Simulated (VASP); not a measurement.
# LiMg12 (a cell with a defect) in VASP: single point with PBE

Aim: the single point of LiMg12 (a cell with a defect) with PBE.

All numbers are computed with VASP 6.6.1; they aren't measurements. Logs are shortened: lines on timing, memory, paths and dates and some standing lists are left out, and cuts for length are marked.

## (1) The cell of the first run

The cell holds a defect, 13 atoms: a = 6.420 Å, b = 9.630 Å, c = 5.213 Å, α = 90.00°, β = 90.00°, γ = 120.00°.

## (2) Single point, PBE

INCAR reads:

```
PREC = Accurate
ENCUT = 520
EDIFF = 1E-6
ISMEAR = -1
SIGMA = 0.1
LREAL = False
LASPH = True
NELM = 80
ALGO = Normal
ISIF = 2
LWAVE = False
LCHARG = True
GGA = PE
LELF = True
LVHAR = True
NBANDS = 26
```

KPOINTS reads:

```
Automatic mesh
0
Gamma
  4 3 4
```

POSCAR reads:

```
LiMg12
1.0
    6.4200000000      0.0000000000      0.0000000000
   -4.8150000000      8.3398250000      0.0000000000
    0.0000000000      0.0000000000      5.2130400000
Mg Li
12 1
Direct
    0.0292918155      0.0120029191     -0.0173415382
    0.1937376117      0.2143882623      0.5052415730
   -0.0879174607      0.2663543920      0.1127250955
    0.2019394640      0.5880904104      0.3860808811
    0.0077677026      0.6425236253     -0.0745150057
    0.1588533417      0.8872583962      0.4777244657
    0.4677299422     -0.0297923611     -0.0070311522
    0.6912719676      0.2408731809      0.5890755186
    0.5017243365      0.3348881318      0.0315151248
    0.6707304841      0.5603351226      0.4802435244
    0.5910315791      0.7053351559     -0.0164212722
    0.6860706790      0.9120342287      0.4856161366
    0.2238278367      0.4496726360      0.8005230487
```

Potentials or basis: VASP PAW PBE potentials, release 64 (Mg, Li_sv).

Launch:

```
cat potpaw_PBE.64/Mg/POTCAR potpaw_PBE.64/Li_sv/POTCAR > POTCAR
mpirun -np 1 vasp_std > vasp.out
```

OUTCAR:

```text
PREC = Accurate
   ENCUT = 520
   EDIFF = 1E-6
   ISMEAR = -1
   LREAL = False
   LASPH = True
   NELM = 80
   ISIF = 2
   GGA = PE

 ion  position               nearest neighbor table
   1  0.029  0.012  0.983-  11 2.89   3 2.98   2 3.01   7 3.04   9 3.08   6 3.13   6 3.17   2 3.21
                            12 3.22  12 3.25   7 3.42   5 3.50
   2  0.194  0.214  0.505-  13 2.67   3 2.93   1 3.01   9 3.01   6 3.05  12 3.10   8 3.11   1 3.21
                            10 3.21   9 3.24   8 3.39   4 3.63
   3  0.912  0.266  0.113-  13 2.50   8 2.81   7 2.92   2 2.93   1 2.98   8 3.03   9 3.05   4 3.05
                             5 3.50   9 3.53  12 3.55
   4  0.202  0.588  0.386-  13 2.58   5 2.87  11 3.02   3 3.05   6 3.07  12 3.16  10 3.19   5 3.22
                            10 3.32   8 3.48   2 3.63
   5  0.008  0.643  0.925-   4 2.87  13 2.89  10 3.00  11 3.04   7 3.08   6 3.11   9 3.16   4 3.22
                            10 3.46  11 3.49   3 3.50   1 3.50   6 3.54
   6  0.159  0.887  0.478-   2 3.05   7 3.06   4 3.07   5 3.11   1 3.13  10 3.14  12 3.16   1 3.17
                             7 3.19  12 3.27   8 3.46   5 3.54
   7  0.468  0.970  0.993-   3 2.92  11 3.03   1 3.04   6 3.06   5 3.08   8 3.09  12 3.11  12 3.17
                             6 3.19   9 3.41   1 3.42
   8  0.691  0.241  0.589-   3 2.81   9 2.95   3 3.03   7 3.09   2 3.11  10 3.20  12 3.20   2 3.39
                             9 3.44   6 3.46   4 3.48
   9  0.502  0.335  0.032-  13 2.80   8 2.95  10 3.00   2 3.01   3 3.05   1 3.08   5 3.16   2 3.24
                            11 3.33   7 3.41  10 3.43   8 3.44   3 3.53
  10  0.671  0.560  0.480-   5 3.00   9 3.00  13 3.02  11 3.10  11 3.13   6 3.14   4 3.19   8 3.20
                             2 3.21   4 3.32  12 3.34   9 3.43   5 3.46
  11  0.591  0.705  0.984-  13 2.59   1 2.89   4 3.02   7 3.03   5 3.04  10 3.10  10 3.13  12 3.14
                            12 3.16   9 3.33   5 3.49
  12  0.686  0.912  0.486-   2 3.10   7 3.11  11 3.14   4 3.16  11 3.16   6 3.16   7 3.17   8 3.20
                             1 3.22   1 3.25   6 3.27  10 3.34   3 3.55
  13  0.224  0.450  0.801-   3 2.50   4 2.58  11 2.59   2 2.67   9 2.80   5 2.89  10 3.02

  LATTYP: Found a simple monoclinic cell.
 ALAT       =     6.4200000000
 B/A-ratio  =     0.8120000000
 C/A-ratio  =     1.3228757108
 COS(beta)  =    -0.1889822286

  Lattice vectors:

 A1 = (   6.4200000000,   0.0000000000,   0.0000000000)
 A2 = (   0.0000000000,   0.0000000000,   5.2130400000)
 A3 = (  -1.6050000000,  -8.3398250000,   0.0000000000)

Analysis of symmetry for initial positions (statically):
=====================================================================
 Subroutine PRICEL returns:
 Original cell was already a primitive cell.

 Routine SETGRP: Setting up the symmetry group for a
 simple monoclinic supercell.

 Subroutine GETGRP returns: Found  1 space group operations
 (whereof  1 operations were pure point group operations)
 out of a pool of  4 trial point group operations.

The static configuration has the point symmetry C_1 .

Analysis of symmetry for dynamics (positions and initial velocities):
=====================================================================
 Subroutine PRICEL returns:
 Original cell was already a primitive cell.

 Routine SETGRP: Setting up the symmetry group for a
 simple monoclinic supercell.

 Subroutine GETGRP returns: Found  1 space group operations
 (whereof  1 operations were pure point group operations)
 out of a pool of  4 trial point group operations.

The dynamic configuration has the point symmetry C_1 .

 Subroutine INISYM returns: Found  1 space group operations
 (whereof  1 operations are pure point group operations),
 and found     1 'primitive' translations

----------------------------------------------------------------------------------------

                                     Primitive cell

  volume of cell :     279.1149

  direct lattice vectors                    reciprocal lattice vectors
     6.420000000  0.000000000  0.000000000     0.155763240  0.089929945  0.000000000
    -4.815000000  8.339825000  0.000000000     0.000000000  0.119906593  0.000000000
     0.000000000  0.000000000  5.213040000     0.000000000  0.000000000  0.191826650

  length of vectors
     6.420000000  9.630000313  5.213040000     0.179859895  0.119906593  0.191826650

  position of ions in fractional coordinates (direct lattice)
     0.029291816  0.012002919  0.982658462
     0.193737612  0.214388262  0.505241573
     0.912082539  0.266354392  0.112725095
[... 41 lines left out ...]

  Length of vectors
     0.044964974  0.039968864  0.047956663

  Shift w.r.t. Gamma in fractional coordinates (k-lattice)
     0.000000000  0.000000000  0.000000000

 Subroutine IBZKPT returns following result:
 ===========================================

 Found     26 irreducible k-points:

 Following reciprocal coordinates:
            Coordinates               Weight
  0.000000  0.000000  0.000000      1.000000
  0.250000  0.000000  0.000000      2.000000
  0.500000  0.000000  0.000000      1.000000
  0.000000  0.333333  0.000000      2.000000
  0.250000  0.333333  0.000000      2.000000
  0.500000  0.333333  0.000000      2.000000
[... 16 lines left out ...]
  0.000000  0.333333  0.500000      2.000000
  0.250000  0.333333  0.500000      2.000000
 [... further k-points ...]
   k-points           NKPTS =     26   k-points in BZ     NKDIM =     26   number of bands    NBANDS=     26
   number of dos      NEDOS =    301   number of ions     NIONS =     13
   total plane-waves  NPLWV = 138240
   dimension x,y,z NGX =    48 NGY =   72 NGZ =   40
   dimension x,y,z NGXF=    96 NGYF=  144 NGZF=   80
   ions per type =              12   1
   NGX,Y,Z   is equivalent  to a cutoff of  12.43, 12.43, 12.76 a.u.
   NGXF,Y,Z  is equivalent  to a cutoff of  24.86, 24.86, 25.51 a.u.
 SYSTEM =  unknown system
   PREC   = accura    normal or accurate (medium, high low for compatibility)
   ISTART =      0    job   : 0-new  1-cont  2-samecut
   ICHARG =      2    charge: 1-file 2-atom 10-const
   ISPIN  =      1    spin polarized calculation?
   LNONCOLLINEAR =      F non collinear calculations
   LSORBIT =      F    spin-orbit coupling
   LASPH  =      T    aspherical Exc in radial PAW
   ENCUT  =  520.0 eV  38.22 Ry    6.18 a.u.  11.94 17.91  9.69*2*pi/ulx,y,z
   NELM   =     80;   NELMIN=  2; NELMDL= -5     # of ELM steps
   EDIFF  = 0.1E-05   stopping-criterion for ELM
   LREAL  =      F    real-space projection
   EDIFFG = 0.1E-04   stopping-criterion for IOM
   NSW    =      0    number of steps for IOM
   IBRION =     -1    ionic relax: 0-MD 1-quasi-New 2-CG
   NFREE  =      0    steps in history (QN), initial steepest desc. (CG)
   ISIF   =      2    stress and relaxation
   ISYM   =      2    0-nonsym 1-usesym 2-fastsym
   POTIM  = 0.5000    time-step for ionic-motion
   TEBEG  =    0.0;   TEEND  =   0.0 temperature during run
   PSTRESS=    0.0 pullay stress
   NELECT =      27.0000    total number of electrons
   NUPDOWN=      -1.0000    fix difference up-down
   EMIN   =  10.00;   EMAX   =-10.00  energy-range for DOS
   EFERMI =   0.00;   METHOD = LEGACY
   ISMEAR =    -1;   SIGMA  =   0.10  broadening in eV -4-tet -1-fermi 0-gaus
   EFERMI_NEDOS =   21; number of points for ismear=-14 and -15
   IALGO  =     38    algorithm
   IMIX   =      4    mixing-type and parameters
     AMIX     =   0.40;   BMIX     =  1.00
     AMIX_MAG =   1.60;   BMIX_MAG =  1.00
  volume/ion in A,a.u.               =      21.47       144.89
  Fermi-wavevector in a.u.,A,eV,Ry     =   0.751511  1.420149  7.684136  0.564768
  Thomas-Fermi vector in A             =   1.848508
   LORBIT       =      0    0 simple, 1 ext, 2 COOP (PROOUT), +10 PAW based schemes
   GGA     = PE    functional components
   LHFCALC =     F    Hartree Fock is set to
   AEXX    =    0.0000 exact exchange contribution
   IVDW    =     0    specifies the selected vdW correction
   LEPSILON=     F    determine dielectric tensor
   LRPA    =     F    only Hartree local field effects (RPA)
 non-spin polarized calculation
  energy-cutoff  :      520.00
  volume of cell :      279.11
 maximum number of plane-waves:      7534
   NGX = 23   NGY = 35   NGZ = 19

 number of electron      26.9999993 magnetization

 Free energy of the ion-electron system (eV)
  ---------------------------------------------------
  ext. energy  EPLUGINS =         0.00000000
  ---------------------------------------------------
  free energy    TOTEN  =       -18.88756103 eV

  energy without entropy =      -18.71858224  energy(sigma->0) =      -18.80307164

 E-fermi :   2.7846     XC(G=0):  -8.5753

 val. band max:        2.7681366512   @ k =   0.0000   0.3333   0.2500
 cond. band min:       2.7855690222   @ k =  -0.2500   0.3333   0.0000
 fundamental gap:      0.0174323710
 Fermi energy:         2.7846241379

 k-point     1 :       0.0000    0.0000    0.0000
  band No.  band energies     occupation
      1     -43.6459      2.00000
      2      -4.1921      2.00000
      3      -2.1789      2.00000
      4      -1.9647      2.00000
      5      -0.6149      2.00000
      6      -0.4292      2.00000
[... 661 lines left out ...]
     24       7.5615      0.00000
     25       7.7048      0.00000

 [... further k-points ...]

 [bands above 25 left out]

------------------------ aborting loop because EDIFF is reached ----------------------------------------

  FORCE on cell =-STRESS in cart. coord.  units (eV):
  Direction    XX          YY          ZZ          XY          YZ          ZX
  --------------------------------------------------------------------------------------
  -------------------------------------------------------------------------------------
  Total        3.2284483      3.8115188      6.9421484      0.4074418     -0.6902994     -0.0761056
  in kB       18.5319619     21.8789071     39.8493692      2.3388000     -3.9624614     -0.4368618
  external PRESSURE =      26.7534127 kB  Pullay stress =       0.0000000 kB

 VOLUME and BASIS-vectors are now :
 -----------------------------------------------------------------------------
  energy-cutoff  :      520.00
  volume of cell :      279.11
      direct lattice vectors                 reciprocal lattice vectors
     6.420000000  0.000000000  0.000000000     0.155763240  0.089929945  0.000000000
    -4.815000000  8.339825000  0.000000000     0.000000000  0.119906593  0.000000000
     0.000000000  0.000000000  5.213040000     0.000000000  0.000000000  0.191826650

 POSITION                                       TOTAL-FORCE (eV/Angst)
 -----------------------------------------------------------------------------------
      0.13026      0.10010      5.12264        -0.000945     -0.001274      0.000866
      0.21152      1.78796      2.63384         0.002305     -0.001257     -0.001767
      4.57307      2.22135      0.58764        -0.003875     -0.003334      0.009732
     -1.53520      4.90457      2.01266        -0.007488     -0.002257     -0.009437
     -3.04388      5.35853      4.82459         0.004533      0.002664      0.001274
     -3.25231      7.39958      2.49040        -0.002591     -0.000194      0.001413
     -1.66872      8.09136      5.17639        -0.001031      0.002160     -0.002361
      3.27816      2.00884      3.07087         0.001369     -0.000054     -0.007053
      1.60858      2.79291      0.16429         0.005058     -0.002774      0.000467
      1.60808      4.67310      2.50353        -0.004535     -0.004620      0.002338
      0.39823      5.88237      5.12744         0.006843      0.002957      0.000640
      0.01313      7.60621      2.53154        -0.001023      0.005300      0.000914
     -0.72820      3.75019      4.17316         0.001381      0.002683      0.002975
 -----------------------------------------------------------------------------------
    total drift:                                0.000414      0.000421      0.000040

  FREE ENERGIE OF THE ION-ELECTRON SYSTEM (eV)
  ---------------------------------------------------
  free  energy   TOTEN  =       -18.8875610280 eV

  energy  without entropy=      -18.7185822441  energy(sigma->0) =      -18.80307164
```

Run time: 2.9 min. Hardware: 1 thread of Intel Xeon Platinum 8559C (Emerald Rapids), shared host; peak memory 0.42 GiB.

What came out:

- Free energy: -18.8876 eV
- Largest force: 0.012 eV/Å
- Band gap on the k mesh: zero (an odd number of electrons rules out a gap without spin polarisation)

Forces in eV/Å, atoms in the order of the input:
```
Mg  -0.001 -0.001  0.001
Mg   0.002 -0.001 -0.002
Mg  -0.004 -0.003  0.010
Mg  -0.007 -0.002 -0.009
Mg   0.005  0.003  0.001
Mg  -0.003  0.000  0.001
Mg  -0.001  0.002 -0.002
Mg   0.001  0.000 -0.007
Mg   0.005 -0.003  0.000
Mg  -0.005 -0.005  0.002
Mg   0.007  0.003  0.001
Mg  -0.001  0.005  0.001
Li   0.001  0.003  0.003
```

Caveat: the cutoff is under 1.25 times the usual one of these potentials, so pressure, stress and relaxed cells hold a basis-set (Pulay) error.
